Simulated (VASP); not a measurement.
# MgZrH5 (P4/mmm) in VASP: a series of runs, part 2 of 2

VASP 6.6.1. Earlier steps stand in the parts before.

**4. Relaxation of cell and atoms, PBE**

INCAR

```
SYSTEM = MgZrH5
PREC = Accurate
ENCUT = 600
EDIFF = 1E-6
ISMEAR = 0
SIGMA = 0.1
LREAL = .FALSE.
LASPH = .TRUE.
NELM = 80
ALGO = Normal
ISIF = 3
LWAVE = .FALSE.
LCHARG = .FALSE.
GGA = PE
IBRION = 2
NSW = 100
EDIFFG = -0.01
```

KPOINTS

```
regular mesh
0
G
  10 10 8
  0 0 0
```

POSCAR

```
MgZrH5
1.0
    3.5170606617      0.0000000000      0.0000000000
    0.0000000000      3.5170606617      0.0000000000
    0.0000000000      0.0000000000      4.4046411257
Mg Zr H
1 1 5
Direct
    0.5000000000      0.5000000000      0.0000000000
    0.0000000000      0.0000000000      0.5000000000
    0.0000000000      0.5000000000      0.2647079680
    0.0000000000      0.5000000000      0.7352920320
    0.5000000000      0.0000000000      0.2647079680
    0.5000000000      0.0000000000      0.7352920320
    0.0000000000      0.0000000000      0.0000000000
```

Potentials or basis: VASP PAW PBE potentials, release 64 (Mg, Zr_sv, H).

On the command line:

```bash
$ cat potpaw_PBE.64/Mg/POTCAR potpaw_PBE.64/Zr_sv/POTCAR potpaw_PBE.64/H/POTCAR > POTCAR
$ mpirun -np 1 vasp_std > vasp.out
```

OUTCAR:

```text
SYSTEM = MgZrH5
   PREC = Accurate
   ENCUT = 600
   EDIFF = 1E-6
   ISMEAR = 0
   LREAL = .FALSE.
   LASPH = .TRUE.
   NELM = 80
   ISIF = 3
   GGA = PE
   IBRION = 2
   NSW = 100
   EDIFFG = -0.01

 ion  position               nearest neighbor table
   1  0.500  0.500  0.000-   3 2.11   4 2.11   5 2.11   6 2.11   5 2.11   6 2.11   3 2.11   4 2.11
                             2 3.32   2 3.32   2 3.32   2 3.32   2 3.32   2 3.32   2 3.32   2 3.32
   2  0.000  0.000  0.500-   3 2.04   4 2.04   5 2.04   6 2.04   3 2.04   4 2.04   5 2.04   6 2.04
                             7 2.20   7 2.20   1 3.32   1 3.32   1 3.32   1 3.32   1 3.32   1 3.32
   3  0.000  0.500  0.265-   2 2.04   2 2.04   1 2.11   1 2.11
   4  0.000  0.500  0.735-   2 2.04   2 2.04   1 2.11   1 2.11
   5  0.500  0.000  0.265-   2 2.04   2 2.04   1 2.11   1 2.11
   6  0.500  0.000  0.735-   2 2.04   2 2.04   1 2.11   1 2.11
   7  0.000  0.000  0.000-   2 2.20   2 2.20

  LATTYP: Found a simple tetragonal cell.
 ALAT       =     3.5170606617
 C/A-ratio  =     1.2523642750

  Lattice vectors:

 A1 = (   3.5170606617,   0.0000000000,   0.0000000000)
[... 619 lines left out ...]
      4     -21.2140      2.00000
      5      -3.8780      2.00000
      6       0.1447      2.00000
      7       0.8712      2.00000
      8       2.3588      2.00000
      9       4.2027      2.00000
     10       7.1195      0.00000
     11       7.7523      0.00000
     12       8.3602      0.00000
     13       9.3862      0.00000

 [... further k-points ...]

------------------------ aborting loop because EDIFF is reached ----------------------------------------

  FORCE on cell =-STRESS in cart. coord.  units (eV):
  Direction    XX          YY          ZZ          XY          YZ          ZX
  --------------------------------------------------------------------------------------
  -------------------------------------------------------------------------------------
  Total       -0.0349633     -0.0349633      0.0114258      0.0000000      0.0000000     -0.0000000
  in kB       -1.0301319     -1.0301319      0.3366408      0.0000000      0.0000000     -0.0000000
  external PRESSURE =      -0.5745410 kB  Pullay stress =       0.0000000 kB

 VOLUME and BASIS-vectors are now :
 -----------------------------------------------------------------------------
  energy-cutoff  :      600.00
  volume of cell :       54.38
      direct lattice vectors                 reciprocal lattice vectors
     3.514304874  0.000000000  0.000000000     0.284551294  0.000000000  0.000000000
     0.000000000  3.514304874  0.000000000     0.000000000  0.284551294  0.000000000
     0.000000000 -0.000000000  4.403031486     0.000000000  0.000000000  0.227116250

 POSITION                                       TOTAL-FORCE (eV/Angst)
 -----------------------------------------------------------------------------------
      1.75715      1.75715      0.00000        -0.000000     -0.000000      0.000000
      3.51430     -0.00000      2.20152        -0.000000     -0.000000      0.000000
      0.00000      1.75715      1.16519        -0.000000      0.000000     -0.007497
      3.51430      1.75715      3.23784         0.000000     -0.000000      0.007497
      1.75715     -0.00000      1.16519         0.000000      0.000000     -0.007497
      1.75715      3.51430      3.23784        -0.000000     -0.000000      0.007497
      3.51430      0.00000      0.00000        -0.000000     -0.000000      0.000000
 -----------------------------------------------------------------------------------
    total drift:                                0.000000      0.000000      0.000000

  FREE ENERGIE OF THE ION-ELECTRON SYSTEM (eV)
  ---------------------------------------------------
  free  energy   TOTEN  =       -28.9723908850 eV

  energy  without entropy=      -28.9683675897  energy(sigma->0) =      -28.97037924

 reached required accuracy - stopping structural energy minimisation
```

OSZICAR:

```text
N       E                     dE             d eps       ncg     rms          rms(c)
DAV:   1     0.109711709695E+03    0.10971E+03   -0.95811E+03  2730   0.142E+03
DAV:   2    -0.233867617006E+02   -0.13310E+03   -0.13047E+03  3221   0.326E+02
DAV:   3    -0.312366653279E+02   -0.78499E+01   -0.78013E+01  5220   0.696E+01
[... 14 lines left out ...]
DAV:   3    -0.289723725253E+02    0.35183E-04   -0.29336E-04  4247   0.136E-01    0.283E-02
DAV:   4    -0.289723818146E+02   -0.92894E-05   -0.23268E-05  4232   0.308E-02    0.122E-02
DAV:   5    -0.289723889462E+02   -0.71315E-05   -0.13296E-05  4407   0.241E-02    0.829E-03
DAV:   6    -0.289723904526E+02   -0.15065E-05   -0.45073E-07  1730   0.714E-03    0.243E-03
DAV:   7    -0.289723908850E+02   -0.43241E-06   -0.26983E-07  1560   0.452E-03
   2 F= -.28972391E+02 E0= -.28970379E+02  d E =-.126350E-03
```

It took 4.4 min on 1 thread of Intel Xeon 8259CL, shared host; peak memory 0.23 GiB.

What came out:

* Free energy: -28.9724 eV
* Relaxed volume: 7.77 Å³/atom
* Relaxed cell: a = 3.514 Å, b = 3.514 Å, c = 4.403 Å, α = 90.00°, β = 90.00°, γ = 90.00°
* Space group after relaxing (to 0.1 Å): P4/mmm (No. 123)
* Energy gained by relaxing: 0.0 meV/atom
* Ionic steps: 2
* Pressure after relaxing: -0.1 GPa
* Largest force after relaxing: 0.007 eV/Å
* Band gap on the k mesh: zero (an odd number of electrons rules out a gap without spin polarisation)

Forces in eV/Å, atoms in the order of the input:
```
Mg   0.000  0.000  0.000
Zr   0.000  0.000  0.000
H    0.000  0.000 -0.007
H    0.000  0.000  0.007
H    0.000  0.000 -0.007
H    0.000  0.000  0.007
H    0.000  0.000  0.000
```

Step by step:
```csv
step,energy change (eV),largest force (eV/Å),pressure (GPa),volume (Å³)
1,0.0000,0.0068,-0.27,54.48
2,-0.0001,0.0075,-0.06,54.38
```

Final structure:
```xyz
7
Lattice="3.5143 0.0000 0.0000 0.0000 3.5143 0.0000 0.0000 0.0000 4.4030" Properties=species:S:1:pos:R:3 pbc="T T T"
Mg    1.7572    1.7572    0.0000
Zr    3.5143    0.0000    2.2015
H     0.0000    1.7572    1.1652
H     3.5143    1.7572    3.2378
H     1.7572    0.0000    1.1652
H     1.7572    3.5143    3.2378
H     3.5143    0.0000    0.0000
```

Caveat: an odd number of electrons without spin polarisation forces a metal; a magnetic or distorted state may lie lower.

**5. Relaxation of cell and atoms, PBE**

INCAR

```
SYSTEM = MgZrH5
PREC = Accurate
ENCUT = 600
EDIFF = 1E-6
ISMEAR = -1
SIGMA = 0.15
LREAL = .False.
LASPH = .True.
NELM = 100
ALGO = Normal
ISIF = 3
LWAVE = .False.
LCHARG = .False.
GGA = PE
IBRION = 2
NSW = 80
EDIFFG = -0.001
```

KPOINTS

```
regular mesh
0
Gamma
  10 10 8
  0 0 0
```

POSCAR

```
MgZrH5
1.0
    3.5138800343      0.0000000000      0.0000000000
    0.0000000000      3.5138800343      0.0000000000
    0.0000000000      0.0000000000      4.4075079777
Mg Zr H
1 1 5
Direct
    0.5000000000      0.5000000000      0.0000000000
    0.0000000000      0.0000000000      0.5000000000
    0.0000000000      0.5000000000      0.2646807793
    0.0000000000      0.5000000000      0.7353192207
    0.5000000000      0.0000000000      0.2646807793
    0.5000000000      0.0000000000      0.7353192207
    0.0000000000      0.0000000000      0.0000000000
```

Potentials or basis: VASP PAW PBE potentials, release 64 (Mg, Zr_sv, H).

On the command line:

```bash
$ cat potpaw_PBE.64/Mg/POTCAR potpaw_PBE.64/Zr_sv/POTCAR potpaw_PBE.64/H/POTCAR > POTCAR
$ mpirun -np 1 vasp_std > vasp.out
```

OUTCAR:

```text
SYSTEM = MgZrH5
   PREC = Accurate
   ENCUT = 600
   EDIFF = 1E-6
   ISMEAR = -1
   LREAL = .False.
   LASPH = .True.
   NELM = 100
   ISIF = 3
   GGA = PE
   IBRION = 2
   NSW = 80
   EDIFFG = -0.001

 ion  position               nearest neighbor table
   1  0.500  0.500  0.000-   3 2.11   4 2.11   5 2.11   6 2.11   5 2.11   6 2.11   3 2.11   4 2.11
                             2 3.32   2 3.32   2 3.32   2 3.32   2 3.32   2 3.32   2 3.32   2 3.32
   2  0.000  0.000  0.500-   3 2.04   4 2.04   5 2.04   6 2.04   3 2.04   4 2.04   5 2.04   6 2.04
                             7 2.20   7 2.20   1 3.32   1 3.32   1 3.32   1 3.32   1 3.32   1 3.32
   3  0.000  0.500  0.265-   2 2.04   2 2.04   1 2.11   1 2.11
   4  0.000  0.500  0.735-   2 2.04   2 2.04   1 2.11   1 2.11
   5  0.500  0.000  0.265-   2 2.04   2 2.04   1 2.11   1 2.11
   6  0.500  0.000  0.735-   2 2.04   2 2.04   1 2.11   1 2.11
   7  0.000  0.000  0.000-   2 2.20   2 2.20

  LATTYP: Found a simple tetragonal cell.
 ALAT       =     3.5138800343
 C/A-ratio  =     1.2543137315

  Lattice vectors:

 A1 = (   3.5138800343,   0.0000000000,   0.0000000000)
 A2 = (   0.0000000000,   3.5138800343,   0.0000000000)
 A3 = (   0.0000000000,   0.0000000000,   4.4075079777)

Analysis of symmetry for initial positions (statically):
=====================================================================
 Subroutine PRICEL returns:
 Original cell was already a primitive cell.

 Routine SETGRP: Setting up the symmetry group for a
 simple tetragonal supercell.

 Subroutine GETGRP returns: Found 16 space group operations
 (whereof 16 operations were pure point group operations)
 out of a pool of 16 trial point group operations.

The static configuration has the point symmetry D_4h.

Analysis of symmetry for dynamics (positions and initial velocities):
=====================================================================
 Subroutine PRICEL returns:
 Original cell was already a primitive cell.

 Routine SETGRP: Setting up the symmetry group for a
 simple tetragonal supercell.

 Subroutine GETGRP returns: Found 16 space group operations
 (whereof 16 operations were pure point group operations)
 out of a pool of 16 trial point group operations.

The dynamic configuration has the point symmetry D_4h.

 Subroutine INISYM returns: Found 16 space group operations
 (whereof 16 operations are pure point group operations),
 and found     1 'primitive' translations

----------------------------------------------------------------------------------------

                                     Primitive cell

  volume of cell :      54.4211

  direct lattice vectors                    reciprocal lattice vectors
     3.513880034  0.000000000  0.000000000     0.284585697  0.000000000  0.000000000
     0.000000000  3.513880034  0.000000000     0.000000000  0.284585697  0.000000000
     0.000000000  0.000000000  4.407507978     0.000000000  0.000000000  0.226885579

  length of vectors
     3.513880034  3.513880034  4.407507978     0.284585697  0.284585697  0.226885579

  position of ions in fractional coordinates (direct lattice)
     0.500000000  0.500000000  0.000000000
     0.000000000  0.000000000  0.500000000
     0.000000000  0.500000000  0.264680779
[... 91 lines left out ...]
   NFREE  =      1    steps in history (QN), initial steepest desc. (CG)
   ISIF   =      3    stress and relaxation
   ISYM   =      2    0-nonsym 1-usesym 2-fastsym
   POTIM  = 0.5000    time-step for ionic-motion
   TEBEG  =    0.0;   TEEND  =   0.0 temperature during run
   PSTRESS=    0.0 pullay stress
   NELECT =      19.0000    total number of electrons
   NUPDOWN=      -1.0000    fix difference up-down
   EMIN   =  10.00;   EMAX   =-10.00  energy-range for DOS
   EFERMI =   0.00;   METHOD = LEGACY
   ISMEAR =    -1;   SIGMA  =   0.15  broadening in eV -4-tet -1-fermi 0-gaus
   EFERMI_NEDOS =   21; number of points for ismear=-14 and -15
   IALGO  =     38    algorithm
   IMIX   =      4    mixing-type and parameters
     AMIX     =   0.40;   BMIX     =  1.00
     AMIX_MAG =   1.60;   BMIX_MAG =  1.00
  volume/ion in A,a.u.               =       7.77        52.46
  Fermi-wavevector in a.u.,A,eV,Ry     =   1.152755  2.178391 18.080024  1.328844
  Thomas-Fermi vector in A             =   2.289404
   LORBIT       =      0    0 simple, 1 ext, 2 COOP (PROOUT), +10 PAW based schemes
   GGA     = PE    functional components
   LHFCALC =     F    Hartree Fock is set to
   AEXX    =    0.0000 exact exchange contribution
   IVDW    =     0    specifies the selected vdW correction
   LEPSILON=     F    determine dielectric tensor
   LRPA    =     F    only Hartree local field effects (RPA)
 conjugate gradient relaxation of ions
 non-spin polarized calculation
  energy-cutoff  :      600.00
  volume of cell :       54.42
 maximum number of plane-waves:      1836
   NGX = 15   NGY = 15   NGZ = 17

--------------------------------------- Ionic step        1  -------------------------------------------

 number of electron      19.0000002 magnetization

 Free energy of the ion-electron system (eV)
  ---------------------------------------------------
  ext. energy  EPLUGINS =         0.00000000
  ---------------------------------------------------
  free energy    TOTEN  =       -28.99667747 eV

  energy without entropy =      -28.94509748  energy(sigma->0) =      -28.97088748

------------------------ aborting loop because EDIFF is reached ----------------------------------------

  FORCE on cell =-STRESS in cart. coord.  units (eV):
  Direction    XX          YY          ZZ          XY          YZ          ZX
  --------------------------------------------------------------------------------------
  -------------------------------------------------------------------------------------
  Total       -0.0539545     -0.0539545      0.0365724      0.0000000      0.0000000      0.0000000
  in kB       -1.5884425     -1.5884425      1.0767044      0.0000000      0.0000000      0.0000000
  external PRESSURE =      -0.7000602 kB  Pullay stress =       0.0000000 kB
[... 104 lines left out ...]
  FREE ENERGIE OF THE ION-ELECTRON SYSTEM (eV)
  ---------------------------------------------------
  free  energy   TOTEN  =       -28.9967846338 eV

  energy  without entropy=      -28.9450535729  energy(sigma->0) =      -28.97091910

[... ionic steps 4 to 7 ...]

--------------------------------------- Ionic step        8  -------------------------------------------

 number of electron      19.0000002 magnetization

------------------------ aborting loop because EDIFF is reached ----------------------------------------
[... 77 lines left out ...]
--------------------------------------- Ionic step       10  -------------------------------------------

 number of electron      19.0000002 magnetization

 Free energy of the ion-electron system (eV)
  ---------------------------------------------------
  ext. energy  EPLUGINS =         0.00000000
  ---------------------------------------------------
  free energy    TOTEN  =       -28.99679967 eV

  energy without entropy =      -28.94502352  energy(sigma->0) =      -28.97091160

 E-fermi :   6.2199     XC(G=0): -10.4317

 val. band max:        6.1567399802   @ k =   0.5000   0.1000   0.1250
 cond. band min:       6.2578645645   @ k =   0.4000   0.1000   0.0000
 fundamental gap:      0.1011245843
 Fermi energy:         6.2199120891

 k-point     1 :       0.0000    0.0000    0.0000
  band No.  band energies     occupation
      1     -43.2877      2.00000
      2     -21.4485      2.00000
      3     -21.2083      2.00000
      4     -21.2083      2.00000
      5      -4.5087      2.00000
      6       0.0900      2.00000
      7       1.6850      2.00000
      8       1.7341      2.00000
      9       5.8298      1.86184
     10       7.1689      0.00357
     11       7.1689      0.00357
     12       8.6516      0.00000
     13      10.1713      0.00000
[... 354 lines left out ...]
  band No.  band energies     occupation
      1     -43.2812      2.00000
      2     -21.4394      2.00000
      3     -21.3127      2.00000
      4     -21.2012      2.00000
      5      -3.8793      2.00000
      6       0.1612      2.00000
      7       0.8595      2.00000
      8       2.3657      2.00000
      9       4.1943      2.00000
     10       7.1347      0.00448
     11       7.7683      0.00007
     12       8.3616      0.00000
     13       9.3932      0.00000

 [... further k-points ...]

------------------------ aborting loop because EDIFF is reached ----------------------------------------

  FORCE on cell =-STRESS in cart. coord.  units (eV):
  Direction    XX          YY          ZZ          XY          YZ          ZX
  --------------------------------------------------------------------------------------
  -------------------------------------------------------------------------------------
  Total       -0.0067832     -0.0067832     -0.0015328      0.0000000     -0.0000000      0.0000000
  in kB       -0.1998670     -0.1998670     -0.0451636      0.0000000     -0.0000000      0.0000000
  external PRESSURE =      -0.1482992 kB  Pullay stress =       0.0000000 kB
[... 22 lines left out ...]
  FREE ENERGIE OF THE ION-ELECTRON SYSTEM (eV)
  ---------------------------------------------------
  free  energy   TOTEN  =       -28.9967996726 eV

  energy  without entropy=      -28.9450235220  energy(sigma->0) =      -28.97091160

 reached required accuracy - stopping structural energy minimisation
```

Run time: 10 min. Hardware: 1 thread of Intel Xeon 8259CL, shared host; peak memory 0.23 GiB.

What came out:

```yaml
Free_energy: -28.9968 eV
Relaxed_volume: 7.77 Å³/atom
Relaxed_cell: a = 3.510 Å, b = 3.510 Å, c = 4.413 Å, α = 90.00°, β = 90.00°, γ = 90.00°
Space_group_after_relaxing_to_0.1_Å: P4/mmm (No. 123)
Energy_gained_by_relaxing: 0.0 meV/atom
Ionic_steps: 10
Pressure_after_relaxing: 0.0 GPa
Band_gap_on_the_k_mesh: zero (an odd number of electrons rules out a gap without spin polarisation)
```

Step by step:
```tsv
step	energy change (eV)	largest force (eV/Å)	pressure (GPa)	volume (Å³)
1	0.0000	0.0116	-0.07	54.42
2	-0.0001	0.0085	-0.03	54.39
3	-0.0001	0.0005	0.10	54.32
4	-0.0001	0.0024	0.09	54.34
5	-0.0001	0.0031	0.07	54.34
6	-0.0001	0.0001	0.02	54.37
7	-0.0001	0.0012	-0.02	54.39
8	-0.0001	0.0007	-0.02	54.38
9	-0.0001	0.0002	-0.02	54.38
10	-0.0001	0.0001	-0.01	54.38
```

Final structure:
```xyz
7
Lattice="3.5104 0.0000 0.0000 0.0000 3.5104 0.0000 0.0000 0.0000 4.4125" Properties=species:S:1:pos:R:3 pbc="T T T"
Mg    1.7552    1.7552    0.0000
Zr    0.0000    0.0000    2.2063
H     0.0000    1.7552    1.1659
H     0.0000    1.7552    3.2466
H     1.7552    0.0000    1.1659
H     1.7552    0.0000    3.2466
H     0.0000    0.0000    0.0000
```

Levels at points of the mesh, in eV from the Fermi level:
| k point | band 7 | band 8 | band 9 | band 10 | band 11 | band 12 |
| --- | --- | --- | --- | --- | --- | --- |
| (0.00, 0.00, 0.00) | -4.53 | -4.49 | -0.39 | 0.95 | 0.95 | 2.43 |
| (0.50, 0.00, 0.00) | -5.25 | -4.17 | -2.59 | 0.52 | 1.35 | 3.35 |
| (0.50, 0.50, 0.00) | -5.63 | -4.77 | -4.77 | -3.50 | 3.12 | 4.19 |
| (0.00, 0.00, 0.50) | -5.53 | -2.43 | -0.10 | 0.10 | 0.10 | 0.16 |
| (0.50, 0.00, 0.50) | -6.62 | -5.08 | -0.21 | 0.62 | 0.69 | 0.69 |
| (0.50, 0.50, 0.50) | -4.11 | -4.11 | -4.10 | -2.78 | 0.51 | 1.18 |

Caveat: an odd number of electrons without spin polarisation forces a metal; a magnetic or distorted state may lie lower.

**6. Summary**

```tsv
task	spin	cell	k mesh	cutoff (eV)	smearing	gap on the mesh (eV)	pressure (GPa)	relaxed volume (Å³/atom)	largest force (eV/Å)
single point	off	a = 3.512, b = 3.512, c = 4.415 Å, 7 atoms	10 × 10 × 8	520	fermi-dirac 0.15 eV	none	-0.3	-	0.01
single point	collinear	a = 3.517, b = 3.517, c = 4.405 Å, 7 atoms	6 × 6 × 4	520	gaussian 0.1 eV	none	-0.1	-	0.01
relaxation of cell and atoms	off	relaxed from a = 3.517, b = 3.517, c = 4.405 Å, 7 atoms	10 × 10 × 8	600	gaussian 0.1 eV	none	-0.1	7.77	0.01
relaxation of cell and atoms	off	relaxed from a = 3.514, b = 3.514, c = 4.408 Å, 7 atoms	10 × 10 × 8	600	fermi-dirac 0.15 eV	none	0.0	7.77	-
```

Alike in all rows: level PBE; potentials or basis VASP PAW PBE potentials, release 64 (Mg, Zr_sv, H).

Caveats: an odd number of electrons without spin polarisation forces a metal (at least some runs); a magnetic or distorted state may lie lower (at least some runs).

Total energies depend on the potentials used, so only differences within one code and one set of settings carry meaning.

The gap in the log of VASP goes by the Fermi energy; the results here count the filled bands.